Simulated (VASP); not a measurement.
# B3Pt (P-6m2) in VASP: notebook, part 2 of 2

VASP 6.6.1. Earlier steps stand in the parts before.

## Step 3: Relaxation of cell and atoms, PBE

This run uses another cell than the first one, of 9.25 Å³/atom.

Input file INCAR:

```
SYSTEM = B3Pt
  PREC = Accurate
  ENCUT = 500
  EDIFF = 1E-7
  ISMEAR = 0
  SIGMA = 0.1
  LREAL = .False.
  LASPH = .True.
  NELM = 120
  ALGO = Normal
  ISIF = 3
  LWAVE = .False.
  LCHARG = .False.
  GGA = PE
  IBRION = 2
  NSW = 90
  EDIFFG = -0.04
  GGA_COMPAT = .False.
  NELMIN = 4
```

Input file KPOINTS:

```
regular mesh
0
Gamma
  6 6 4
  0 0 0
```

Input file POSCAR:

```
B3Pt
1.0
    2.5351967600      0.0000000000      0.0000000000
   -1.2675983800      2.1955448000      0.0000000000
    0.0000000000      0.0000000000      6.6457751700
B Pt
3 1
Direct
    0.0000000000      0.0000000000      0.7098112200
    0.0000000000      0.0000000000      0.2901887800
    0.6666666700      0.3333333300      0.5000000000
    0.3333333300      0.6666666700      0.0000000000
```

Potentials or basis: VASP PAW PBE potentials, release 64 (B, Pt).

The run is started by

```bash
> cat potpaw_PBE.64/B/POTCAR potpaw_PBE.64/Pt/POTCAR > POTCAR
> mpirun -np 1 vasp_std > vasp.out
```

OUTCAR:

```text
SYSTEM = B3Pt
   PREC = Accurate
   ENCUT = 500
   EDIFF = 1E-7
   ISMEAR = 0
   LREAL = .False.
   LASPH = .True.
   NELM = 120
   ISIF = 3
   GGA = PE
   IBRION = 2
   NSW = 90
   EDIFFG = -0.04
   NELMIN = 4

 ion  position               nearest neighbor table
   1  0.000  0.000  0.710-   3 2.02   3 2.02   3 2.02   4 2.42   4 2.42   4 2.42
   2  0.000  0.000  0.290-   3 2.02   3 2.02   3 2.02   4 2.42   4 2.42   4 2.42
   3  0.667  0.333  0.500-   1 2.02   2 2.02   1 2.02   2 2.02   1 2.02   2 2.02
   4  0.333  0.667  0.000-   1 2.42   2 2.42   1 2.42   2 2.42   1 2.42   2 2.42

  LATTYP: Found a hexagonal cell.
 ALAT       =     2.5351967600
 C/A-ratio  =     2.6214040957

  Lattice vectors:

 A1 = (   2.5351967600,   0.0000000000,   0.0000000000)
 A2 = (  -1.2675983800,   2.1955448000,   0.0000000000)
 A3 = (   0.0000000000,   0.0000000000,   6.6457751700)

Analysis of symmetry for initial positions (statically):
=====================================================================
 Subroutine PRICEL returns:
 Original cell was already a primitive cell.

 Routine SETGRP: Setting up the symmetry group for a
 hexagonal supercell.

 Subroutine GETGRP returns: Found 12 space group operations
 (whereof 12 operations were pure point group operations)
 out of a pool of 24 trial point group operations.

The static configuration has the point symmetry D_3h.

Analysis of symmetry for dynamics (positions and initial velocities):
=====================================================================
 Subroutine PRICEL returns:
 Original cell was already a primitive cell.

 Routine SETGRP: Setting up the symmetry group for a
 hexagonal supercell.

 Subroutine GETGRP returns: Found 12 space group operations
 (whereof 12 operations were pure point group operations)
 out of a pool of 24 trial point group operations.

The dynamic configuration has the point symmetry D_3h.

 Subroutine INISYM returns: Found 12 space group operations
 (whereof 12 operations are pure point group operations),
 and found     1 'primitive' translations

----------------------------------------------------------------------------------------

                                     Primitive cell

  volume of cell :      36.9913

  direct lattice vectors                    reciprocal lattice vectors
     2.535196760  0.000000000  0.000000000     0.394446702  0.227733909  0.000000000
    -1.267598380  2.195544800  0.000000000     0.000000000  0.455467818  0.000000000
     0.000000000  0.000000000  6.645775170     0.000000000  0.000000000  0.150471536

  length of vectors
     2.535196760  2.535196762  6.645775170     0.455467819  0.455467818  0.150471536

  position of ions in fractional coordinates (direct lattice)
     0.000000000  0.000000000  0.709811220
     0.000000000  0.000000000  0.290188780
     0.666666670  0.333333330  0.500000000
     0.333333330  0.666666670  0.000000000

  ion indices of the primitive-cell ions
   primitive index   ion index
                 1           1
                 2           2
                 3           3
                 4           4

----------------------------------------------------------------------------------------

 KPOINTS: regular mesh

Automatic generation of k-mesh.
 Grid dimensions read from file:
 generate k-points for:    6    6    4

 Generating k-lattice:

  Cartesian coordinates                     Fractional coordinates (reciprocal lattice)
     0.065741117  0.037955652  0.000000000     0.166666667  0.000000000  0.000000000
     0.000000000  0.075911303  0.000000000     0.000000000  0.166666667  0.000000000
[... 65 lines left out ...]
   NELECT =      19.0000    total number of electrons
   NUPDOWN=      -1.0000    fix difference up-down
   EMIN   =  10.00;   EMAX   =-10.00  energy-range for DOS
   EFERMI =   0.00;   METHOD = LEGACY
   ISMEAR =     0;   SIGMA  =   0.10  broadening in eV -4-tet -1-fermi 0-gaus
   EFERMI_NEDOS =   21; number of points for ismear=-14 and -15
   IALGO  =     38    algorithm
   IMIX   =      4    mixing-type and parameters
     AMIX     =   0.40;   BMIX     =  1.00
     AMIX_MAG =   1.60;   BMIX_MAG =  1.00
  volume/ion in A,a.u.               =       9.25        62.41
  Fermi-wavevector in a.u.,A,eV,Ry     =   1.311071  2.477565 23.387146  1.718907
  Thomas-Fermi vector in A             =   2.441558
   LORBIT       =      0    0 simple, 1 ext, 2 COOP (PROOUT), +10 PAW based schemes
   GGA     = PE    functional components
   LHFCALC =     F    Hartree Fock is set to
   AEXX    =    0.0000 exact exchange contribution
   IVDW    =     0    specifies the selected vdW correction
   LEPSILON=     F    determine dielectric tensor
   LRPA    =     F    only Hartree local field effects (RPA)
 conjugate gradient relaxation of ions
 non-spin polarized calculation
 Gauss-broadening in eV      SIGMA  =   0.10
  energy-cutoff  :      500.00
  volume of cell :       36.99
 maximum number of plane-waves:       961
   NGX =  9   NGY =  9   NGZ = 25

--------------------------------------- Ionic step        1  -------------------------------------------

 number of electron      19.0000000 magnetization

 Free energy of the ion-electron system (eV)
  ---------------------------------------------------
  ext. energy  EPLUGINS =         0.00000000
  ---------------------------------------------------
  free energy    TOTEN  =       -21.58793525 eV

  energy without entropy =      -21.58032348  energy(sigma->0) =      -21.58412936

------------------------ aborting loop because EDIFF is reached ----------------------------------------

  FORCE on cell =-STRESS in cart. coord.  units (eV):
  Direction    XX          YY          ZZ          XY          YZ          ZX
  --------------------------------------------------------------------------------------
  -------------------------------------------------------------------------------------
  Total        4.9457272      4.9457272     -7.0433111      0.0000000     -0.0000000      0.0000000
  in kB      214.2106808    214.2106813   -305.0618058      0.0000000     -0.0000000      0.0000000
  external PRESSURE =      41.1198521 kB  Pullay stress =       0.0000000 kB
[... 95 lines left out ...]
  FREE ENERGIE OF THE ION-ELECTRON SYSTEM (eV)
  ---------------------------------------------------
  free  energy   TOTEN  =       -22.9880641729 eV

  energy  without entropy=      -22.9698507254  energy(sigma->0) =      -22.97895745

 E-fermi :  10.2060     XC(G=0): -12.9483

 val. band max:        9.9410539534   @ k =   0.0000   0.0000   0.0000
 cond. band min:      10.2668981129   @ k =   0.3333   0.3333   0.0000
 fundamental gap:      0.3258441595
 Fermi energy:        10.2060495089

 k-point     1 :       0.0000    0.0000    0.0000
  band No.  band energies     occupation
      1      -5.4854      2.00000
      2       0.7482      2.00000
      3       1.8971      2.00000
      4       5.0311      2.00000
      5       5.0311      2.00000
      6       6.3286      2.00000
      7       6.7007      2.00000
      8       6.7007      2.00000
      9       9.9411      1.99982
     10       9.9411      1.99982
     11      15.7901      0.00000
     12      15.7901      0.00000
     13      16.5531      0.00000
[... 306 lines left out ...]
  band No.  band energies     occupation
      1      -0.8002      2.00000
      2       0.4650      2.00000
      3       2.6693      2.00000
      4       2.7368      2.00000
      5       4.1948      2.00000
      6       4.3539      2.00000
      7       5.1201      2.00000
      8       7.2856      2.00000
      9       8.2566      2.00000
     10       9.6536      2.00000
     11      10.4410      0.00089
     12      15.3365      0.00000
     13      18.4411      0.00000

[... ionic steps 4 to 29 ...]

--------------------------------------- Ionic step       30  -------------------------------------------

 number of electron      19.0000003 magnetization

------------------------ aborting loop because EDIFF is reached ----------------------------------------
[... 71 lines left out ...]
--------------------------------------- Ionic step       32  -------------------------------------------

 number of electron      19.0000003 magnetization

 Free energy of the ion-electron system (eV)
  ---------------------------------------------------
  ext. energy  EPLUGINS =         0.00000000
  ---------------------------------------------------
  free energy    TOTEN  =       -24.96175519 eV

  energy without entropy =      -24.95893443  energy(sigma->0) =      -24.96034481

 E-fermi :   9.3830     XC(G=0): -12.7106

 val. band max:        9.2665181847   @ k =   0.3333   0.3333   0.2500
 cond. band min:       9.4823005883   @ k =   0.1667  -0.0000   0.5000
 fundamental gap:      0.2157824036
 Fermi energy:         9.3830416800

 k-point     1 :       0.0000    0.0000    0.0000
  band No.  band energies     occupation
      1      -5.7920      2.00000
      2       0.4515      2.00000
      3       1.3276      2.00000
      4       4.7494      2.00000
      5       4.7494      2.00000
      6       5.5987      2.00000
      7       6.2947      2.00000
      8       6.2947      2.00000
      9       9.1950      1.99218
     10       9.1950      1.99218
     11      15.1648      0.00000
     12      15.1648      0.00000
     13      15.3254      0.00000
[... 349 lines left out ...]
  FREE ENERGIE OF THE ION-ELECTRON SYSTEM (eV)
  ---------------------------------------------------
  free  energy   TOTEN  =       -24.9617551939 eV

  energy  without entropy=      -24.9589344279  energy(sigma->0) =      -24.96034481

 reached required accuracy - stopping structural energy minimisation
```

Wall time 3.4 min (1 thread of Intel Xeon (Emerald Rapids), shared host); peak memory 0.16 GiB.

What came out:

* Free energy: -24.9618 eV
* Relaxed volume: 8.89 Å³/atom
* Relaxed cell: a = 2.935 Å, b = 2.935 Å, c = 4.763 Å, α = 90.00°, β = 90.00°, γ = 120.00°
* Space group after relaxing (to 0.1 Å): P-6m2 (No. 187)
* Pressure after relaxing: 0.3 GPa
* Largest force after relaxing: 0.008 eV/Å
* Band gap on the k mesh: zero (an odd number of electrons rules out a gap without spin polarisation)

Forces in eV/Å, atoms in the order of the input:
```
B    0.000  0.000 -0.008
B    0.000  0.000  0.008
B    0.000  0.000  0.000
Pt   0.000  0.000  0.000
```

Final structure:
```
CELL_PARAMETERS angstrom
2.93547 0.00000 0.00000
-1.46773 2.54219 0.00000
0.00000 0.00000 4.76263
ATOMIC_POSITIONS crystal
B 0.00000 0.00000 0.66481
B 0.00000 0.00000 0.33519
B 0.66667 0.33333 0.50000
Pt 0.33333 0.66667 0.00000
```

Levels at points of the mesh, in eV from the Fermi level:
| k point | band 6 | band 7 | band 8 | band 9 | band 10 | band 11 | band 12 | band 13 |
| --- | --- | --- | --- | --- | --- | --- | --- | --- |
| (0.00, 0.00, 0.00) | -3.78 | -3.09 | -3.09 | -0.19 | -0.19 | 5.78 | 5.78 | 5.94 |
| (0.50, 0.00, 0.00) | -3.61 | -3.35 | -2.95 | -1.36 | -1.20 | 1.99 | 2.56 | 6.09 |
| (0.00, 0.00, 0.50) | -3.28 | -3.28 | -2.71 | -0.64 | -0.64 | 2.92 | 6.93 | 6.93 |
| (0.50, 0.00, 0.50) | -5.31 | -4.54 | -1.41 | -1.04 | 0.34 | 2.87 | 3.41 | 4.35 |

Caveat: the k points lie up to 0.41 Å⁻¹ apart in the final cell, too coarse for converged energies and pressures of a metal; a cell axis changed by over 15 % at a fixed basis, so the end point is rough; spin-orbit coupling is left out, which moves the levels of the heavy elements; an odd number of electrons without spin polarisation forces a metal; a magnetic or distorted state may lie lower.

The gap in the log of VASP goes by the Fermi energy; the results here count the filled bands.